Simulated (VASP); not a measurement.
# Ta (Im-3m) in VASP: further runs, part 2 of 2

VASP 6.6.1. Earlier steps stand in the parts before.

### 4 Single point, LDA

This run uses another cell than the first one, of 17.21 Å³/atom.

The input, INCAR:

```
SYSTEM = Ta
PREC = Accurate
ENCUT = 500
EDIFF = 1E-6
ISMEAR = 0
SIGMA = 0.1
LREAL = .FALSE.
LASPH = .TRUE.
NELM = 120
ALGO = Normal
ISIF = 2
LWAVE = .FALSE.
LCHARG = .FALSE.
NBANDS = 12
GGA_COMPAT = .FALSE.
```

The input, KPOINTS:

```
regular mesh
0
G
  18 18 18
  0 0 0
```

The input, POSCAR:

```
Ta
1.0
   -1.6263448624      1.6263448624      1.6263448624
    1.6263448624     -1.6263448624      1.6263448624
    1.6263448624      1.6263448624     -1.6263448624
Ta
1
Direct
    0.0000000000      0.0000000000      0.0000000000
```

Potentials or basis: VASP PAW LDA potentials, release 64 (Ta_pv).

Launch:

```console
$ cat potpaw_LDA.64/Ta_pv/POTCAR > POTCAR
$ mpirun -np 1 vasp_std > vasp.out
```

OUTCAR:

```text
SYSTEM = Ta
   PREC = Accurate
   ENCUT = 500
   EDIFF = 1E-6
   ISMEAR = 0
   LREAL = .FALSE.
   LASPH = .TRUE.
   NELM = 120
   ISIF = 2

 ion  position               nearest neighbor table
   1  0.000  0.000  0.000-

  LATTYP: Found a body centered cubic cell.
 ALAT       =     3.2526897248

  Lattice vectors:

 A1 = (  -1.6263448624,   1.6263448624,   1.6263448624)
 A2 = (   1.6263448624,  -1.6263448624,   1.6263448624)
 A3 = (   1.6263448624,   1.6263448624,  -1.6263448624)

Analysis of symmetry for initial positions (statically):
=====================================================================
 Subroutine PRICEL returns:
 Original cell was already a primitive cell.

 Routine SETGRP: Setting up the symmetry group for a
 body centered cubic supercell.

 Subroutine GETGRP returns: Found 48 space group operations
 (whereof 48 operations were pure point group operations)
 out of a pool of 48 trial point group operations.

The static configuration has the point symmetry O_h .

Analysis of symmetry for dynamics (positions and initial velocities):
=====================================================================
 Subroutine PRICEL returns:
 Original cell was already a primitive cell.

 Routine SETGRP: Setting up the symmetry group for a
 body centered cubic supercell.

 Subroutine GETGRP returns: Found 48 space group operations
 (whereof 48 operations were pure point group operations)
 out of a pool of 48 trial point group operations.

The dynamic configuration has the point symmetry O_h .

 Subroutine INISYM returns: Found 48 space group operations
 (whereof 48 operations are pure point group operations),
 and found     1 'primitive' translations

----------------------------------------------------------------------------------------

                                     Primitive cell

  volume of cell :      17.2067

  direct lattice vectors                    reciprocal lattice vectors
    -1.626344862  1.626344862  1.626344862     0.000000000  0.307437870  0.307437870
     1.626344862 -1.626344862  1.626344862     0.307437870  0.000000000  0.307437870
     1.626344862  1.626344862 -1.626344862     0.307437870  0.307437870  0.000000000

  length of vectors
     2.816911932  2.816911932  2.816911932     0.434782805  0.434782805  0.434782805

  position of ions in fractional coordinates (direct lattice)
     0.000000000  0.000000000  0.000000000

  ion indices of the primitive-cell ions
   primitive index   ion index
                 1           1

----------------------------------------------------------------------------------------

 KPOINTS: regular mesh

Automatic generation of k-mesh.
 Grid dimensions read from file:
 generate k-points for:   18   18   18

 Generating k-lattice:

  Cartesian coordinates                     Fractional coordinates (reciprocal lattice)
     0.000000000  0.017079882  0.017079882     0.055555556  0.000000000  0.000000000
     0.017079882  0.000000000  0.017079882     0.000000000  0.055555556  0.000000000
     0.017079882  0.017079882  0.000000000     0.000000000  0.000000000  0.055555556

  Length of vectors
     0.024154600  0.024154600  0.024154600

  Shift w.r.t. Gamma in fractional coordinates (k-lattice)
     0.000000000  0.000000000  0.000000000

 Subroutine IBZKPT returns following result:
 ===========================================

 Found    195 irreducible k-points:

 Following reciprocal coordinates:
            Coordinates               Weight
  0.000000  0.000000  0.000000      1.000000
  0.055556  0.000000  0.000000     12.000000
  0.111111  0.000000  0.000000     12.000000
  0.166667  0.000000  0.000000     12.000000
  0.222222  0.000000  0.000000     12.000000
  0.277778  0.000000  0.000000     12.000000
[... 16 lines left out ...]
  0.333333  0.111111  0.000000     48.000000
  0.388889  0.111111  0.000000     48.000000
 [... further k-points ...]
   k-points           NKPTS =    195   k-points in BZ     NKDIM =    195   number of bands    NBANDS=     12
   number of dos      NEDOS =    301   number of ions     NIONS =      1
   total plane-waves  NPLWV =  13824
   dimension x,y,z NGX =    24 NGY =   24 NGZ =   24
   dimension x,y,z NGXF=    48 NGYF=   48 NGZF=   48
   ions per type =               1
   NGX,Y,Z   is equivalent  to a cutoff of  14.16, 14.16, 14.16 a.u.
   NGXF,Y,Z  is equivalent  to a cutoff of  28.33, 28.33, 28.33 a.u.
 SYSTEM =  Ta
   PREC   = accura    normal or accurate (medium, high low for compatibility)
   ISTART =      0    job   : 0-new  1-cont  2-samecut
   ICHARG =      2    charge: 1-file 2-atom 10-const
   ISPIN  =      1    spin polarized calculation?
   LNONCOLLINEAR =      F non collinear calculations
   LSORBIT =      F    spin-orbit coupling
   LASPH  =      T    aspherical Exc in radial PAW
   ENCUT  =  500.0 eV  36.75 Ry    6.06 a.u.   5.14  5.14  5.14*2*pi/ulx,y,z
   NELM   =    120;   NELMIN=  2; NELMDL= -5     # of ELM steps
   EDIFF  = 0.1E-05   stopping-criterion for ELM
   LREAL  =      F    real-space projection
   EDIFFG = 0.1E-04   stopping-criterion for IOM
   NSW    =      0    number of steps for IOM
   IBRION =     -1    ionic relax: 0-MD 1-quasi-New 2-CG
   NFREE  =      0    steps in history (QN), initial steepest desc. (CG)
   ISIF   =      2    stress and relaxation
   ISYM   =      2    0-nonsym 1-usesym 2-fastsym
   POTIM  = 0.5000    time-step for ionic-motion
   TEBEG  =    0.0;   TEEND  =   0.0 temperature during run
   PSTRESS=    0.0 pullay stress
   NELECT =      11.0000    total number of electrons
   NUPDOWN=      -1.0000    fix difference up-down
   EMIN   =  10.00;   EMAX   =-10.00  energy-range for DOS
   EFERMI =   0.00;   METHOD = LEGACY
   ISMEAR =     0;   SIGMA  =   0.10  broadening in eV -4-tet -1-fermi 0-gaus
   EFERMI_NEDOS =   21; number of points for ismear=-14 and -15
   IALGO  =     38    algorithm
   IMIX   =      4    mixing-type and parameters
     AMIX     =   0.40;   BMIX     =  1.00
     AMIX_MAG =   1.60;   BMIX_MAG =  1.00
  volume/ion in A,a.u.               =      17.21       116.12
  Fermi-wavevector in a.u.,A,eV,Ry     =   1.410283  2.665049 27.060621  1.988900
  Thomas-Fermi vector in A             =   2.532253
   LORBIT       =      0    0 simple, 1 ext, 2 COOP (PROOUT), +10 PAW based schemes
   GGA     = CA    functional components
   LHFCALC =     F    Hartree Fock is set to
   AEXX    =    0.0000 exact exchange contribution
   IVDW    =     0    specifies the selected vdW correction
   LEPSILON=     F    determine dielectric tensor
   LRPA    =     F    only Hartree local field effects (RPA)
 non-spin polarized calculation
 Gauss-broadening in eV      SIGMA  =   0.10
  energy-cutoff  :      500.00
  volume of cell :       17.21
 maximum number of plane-waves:       466
 NGX is ok and might be reduce to    24

 number of electron      10.9999999 magnetization

 Free energy of the ion-electron system (eV)
  ---------------------------------------------------
  ext. energy  EPLUGINS =         0.00000000
  ---------------------------------------------------
  free energy    TOTEN  =       -12.83268375 eV

  energy without entropy =      -12.82689319  energy(sigma->0) =      -12.82978847

 E-fermi :   5.7810     XC(G=0): -13.0297

 val. band max:        5.7787426006   @ k =  -0.3333   0.3333   0.1667
 cond. band min:       5.7866966474   @ k =  -0.2222   0.2222   0.1667
 fundamental gap:      0.0079540468
 Fermi energy:         5.7810435075

 k-point     1 :       0.0000    0.0000    0.0000
  band No.  band energies     occupation
      1     -26.9346      2.00000
      2     -26.9346      2.00000
      3     -26.9346      2.00000
      4      -2.2274      2.00000
      5       6.4518      0.00000
      6       6.4518      0.00000
      7       6.4518      0.00000
      8       9.8762      0.00000
      9       9.8762      0.00000
     10      19.6278      0.00000
     11      21.0733      0.00000
     12      21.0733      0.00000
[... 331 lines left out ...]
 k-point    24 :       0.3889    0.1111    0.0000
  band No.  band energies     occupation
      1     -28.2368      2.00000
      2     -27.4187      2.00000
      3     -27.0063      2.00000
      4       1.6365      2.00000
      5       4.2008      2.00000
      6       6.6758      0.00000
      7       9.6497      0.00000
      8      11.0265      0.00000
      9      14.1060      0.00000
     10      17.9327      0.00000
     11      19.1813      0.00000
     12      19.6460      0.00000

 [... further k-points ...]

------------------------ aborting loop because EDIFF is reached ----------------------------------------

  FORCE on cell =-STRESS in cart. coord.  units (eV):
  Direction    XX          YY          ZZ          XY          YZ          ZX
  --------------------------------------------------------------------------------------
  -------------------------------------------------------------------------------------
  Total        0.0982838      0.0982838      0.0982838      0.0000000      0.0000000     -0.0000000
  in kB        9.1515500      9.1515500      9.1515500      0.0000000      0.0000000     -0.0000000
  external PRESSURE =       9.1515500 kB  Pullay stress =       0.0000000 kB

 VOLUME and BASIS-vectors are now :
 -----------------------------------------------------------------------------
  energy-cutoff  :      500.00
  volume of cell :       17.21
      direct lattice vectors                 reciprocal lattice vectors
    -1.626344862  1.626344862  1.626344862     0.000000000  0.307437870  0.307437870
     1.626344862 -1.626344862  1.626344862     0.307437870  0.000000000  0.307437870
     1.626344862  1.626344862 -1.626344862     0.307437870  0.307437870  0.000000000

 POSITION                                       TOTAL-FORCE (eV/Angst)
 -----------------------------------------------------------------------------------
      0.00000      0.00000      0.00000         0.000000     -0.000000      0.000000
 -----------------------------------------------------------------------------------
    total drift:                               -0.000000      0.000000     -0.000000

  FREE ENERGIE OF THE ION-ELECTRON SYSTEM (eV)
  ---------------------------------------------------
  free  energy   TOTEN  =       -12.8326837469 eV

  energy  without entropy=      -12.8268931910  energy(sigma->0) =      -12.82978847
```

OSZICAR:

```text
N       E                     dE             d eps       ncg     rms          rms(c)
DAV:   1     0.576997892204E+02    0.57700E+02   -0.59885E+03  4704   0.853E+02
DAV:   2    -0.123294007585E+02   -0.70029E+02   -0.68264E+02  5232   0.240E+02
DAV:   3    -0.132919398592E+02   -0.96254E+00   -0.95219E+00  5548   0.265E+01
DAV:   4    -0.132941929953E+02   -0.22531E-02   -0.22530E-02  5112   0.145E+00
DAV:   5    -0.132941994404E+02   -0.64452E-05   -0.64460E-05  5460   0.735E-02    0.146E+01
DAV:   6    -0.129429626892E+02    0.35124E+00   -0.27522E-01  5380   0.539E+00    0.709E+00
DAV:   7    -0.128348652021E+02    0.10810E+00   -0.22332E-01  5376   0.455E+00    0.357E-01
DAV:   8    -0.128327088310E+02    0.21564E-02   -0.31886E-03  4960   0.646E-01    0.698E-02
DAV:   9    -0.128326841194E+02    0.24712E-04   -0.62651E-05  5316   0.849E-02    0.252E-02
DAV:  10    -0.128326837469E+02    0.37249E-06   -0.32882E-06  5080   0.193E-02
   1 F= -.12832684E+02 E0= -.12829788E+02  d E =-.579056E-02
```

Wall time 18 s (1 thread of Intel Xeon 8481C, shared host); peak memory 0.16 GiB.

What came out:

| Quantity | Value |
| --- | --- |
| Free energy | -12.8327 eV |
| Pressure | 0.9 GPa |
| Band gap on the k mesh | zero (an odd number of electrons rules out a gap without spin polarisation) |

Caveat: spin-orbit coupling is left out, which moves the levels of the heavy elements.

### 5 Single point, LDA (18.76 Å³/atom)

This run uses another cell than the first one, of 18.76 Å³/atom.

The input, INCAR:

```
SYSTEM = Ta
PREC     = Accurate       ! precision mode
ENCUT    = 500            ! plane-wave cutoff, eV
EDIFF    = 1E-6           ! SCF threshold, eV
ISMEAR   = 0              ! smearing method
SIGMA    = 0.1            ! smearing width, eV
LREAL    = .FALSE.        ! projectors in reciprocal space
LASPH    = .TRUE.         ! aspherical terms in the spheres
NELM     = 120            ! most SCF steps
ALGO     = Normal         ! electronic algorithm
ISIF     = 2              ! what is computed and relaxed
LWAVE    = .FALSE.        ! write WAVECAR
LCHARG   = .FALSE.        ! write CHGCAR
NBANDS   = 12             ! bands
GGA_COMPAT= .FALSE.
```

KPOINTS is that of step 4.

The input, POSCAR:

```
Ta
1.0
   -1.6737405632      1.6737405632      1.6737405632
    1.6737405632     -1.6737405632      1.6737405632
    1.6737405632      1.6737405632     -1.6737405632
Ta
1
Direct
    0.0000000000      0.0000000000      0.0000000000
```

Launch:

```console
$ cat potpaw_LDA.64/Ta_pv/POTCAR > POTCAR
$ mpirun -np 1 vasp_std > vasp.out
```

Run time: 24 s. Hardware: 1 thread of Intel Xeon 8481C, shared host; peak memory 0.16 GiB.

Results (log left out):

```
Free energy            : -12.7572 eV
Pressure               : -15.4 GPa
Band gap on the k mesh : zero (an odd number of electrons rules out a gap without spin polarisation)
```

Levels at points of the mesh, in eV from the Fermi level:
```csv
k point,band 1,band 2,band 3,band 4,band 5,band 6,band 7,band 8,band 9,band 10
"(0.00, 0.00, 0.00)",-33.07,-33.07,-33.07,-7.70,0.66,0.66,0.66,3.77,3.77,13.54
"(0.50, 0.00, 0.00)",-34.11,-33.41,-33.07,-4.21,-1.48,1.55,3.63,4.59,7.35,11.03
"(0.50, 0.50, 0.50)",-33.80,-33.80,-33.80,-3.60,-3.60,6.45,6.45,6.45,8.38,8.38
```

Caveat: the cell stands under tension; spin-orbit coupling is left out, which moves the levels of the heavy elements.

### 6 Single point, LDA (16.17 Å³/atom)

This run uses another cell than the first one, of 16.17 Å³/atom.

The input, INCAR:

```
SYSTEM = Ta
  ALGO = Normal
  EDIFF = 1E-6
  ENCUT = 500
  GGA_COMPAT = .False.
  ISIF = 2
  ISMEAR = 0
  LASPH = .True.
  LCHARG = .True.
  LELF = .True.
  LREAL = .False.
  LVHAR = .True.
  LWAVE = .False.
  NBANDS = 12
  NELM = 120
  PREC = Accurate
  SIGMA = 0.1
```

The input, KPOINTS:

```
k-points
0
Gamma
  18 18 18
  0 0 0
```

The input, POSCAR:

```
Ta
1.0
   -1.5931448352      1.5931448352      1.5931448352
    1.5931448352     -1.5931448352      1.5931448352
    1.5931448352      1.5931448352     -1.5931448352
Ta
1
Direct
    0.0000000000      0.0000000000      0.0000000000
```

Potentials or basis: VASP PAW LDA potentials, release 64 (Ta_pv).

Launch:

```console
$ cat potpaw_LDA.64/Ta_pv/POTCAR > POTCAR
$ mpirun -np 1 vasp_std > vasp.out
```

Run time: 20 s. Hardware: 1 thread of Intel Xeon 8481C, shared host; peak memory 0.15 GiB.

The run converged. Its results:

```yaml
Free_energy: -12.7783 eV
Pressure: 16.5 GPa
Band_gap_on_the_k_mesh: zero (an odd number of electrons rules out a gap without spin polarisation)
```

Levels at points of the mesh, in eV from the Fermi level:
| k point | band 2 | band 3 | band 4 | band 5 | band 6 | band 7 | band 8 | band 9 | band 10 | band 11 |
| --- | --- | --- | --- | --- | --- | --- | --- | --- | --- | --- |
| (0.00, 0.00, 0.00) | -32.45 | -32.45 | -8.21 | 0.67 | 0.67 | 0.67 | 4.33 | 4.33 | 14.07 | 15.60 |
| (0.50, 0.00, 0.00) | -32.99 | -32.47 | -4.86 | -1.92 | 2.34 | 4.30 | 5.44 | 8.88 | 12.55 | 13.53 |
| (0.50, 0.50, 0.50) | -33.61 | -33.61 | -4.49 | -4.49 | 7.72 | 7.72 | 7.72 | 9.83 | 9.83 | 9.83 |

Caveat: the cell stands under pressure; spin-orbit coupling is left out, which moves the levels of the heavy elements.

### 7 Summary

| cell | gap on the mesh (eV) | pressure (GPa) |
| --- | --- | --- |
| a = 2.845 Å, angles 109.5°, 1 atom | none | -5.4 |
| a = 2.788 Å, angles 109.5°, 1 atom | none | 8.2 |
| a = 2.817 Å, angles 109.5°, 1 atom | none | 0.9 |
| a = 2.899 Å, angles 109.5°, 1 atom | none | -15.4 |
| a = 2.759 Å, angles 109.5°, 1 atom | none | 16.5 |

Alike in all rows: task single point; level LDA; potentials or basis VASP PAW LDA potentials, release 64 (Ta_pv); no spin polarisation; k mesh 18 × 18 × 18; cutoff (eV) 500; smearing gaussian 0.1 eV.

Caveats: spin-orbit coupling is left out, which moves the levels of the heavy elements; the cell stands under tension (at least some runs); the cell stands under pressure (at least some runs).

Total energies depend on the potentials used, so only differences within one code and one set of settings carry meaning.
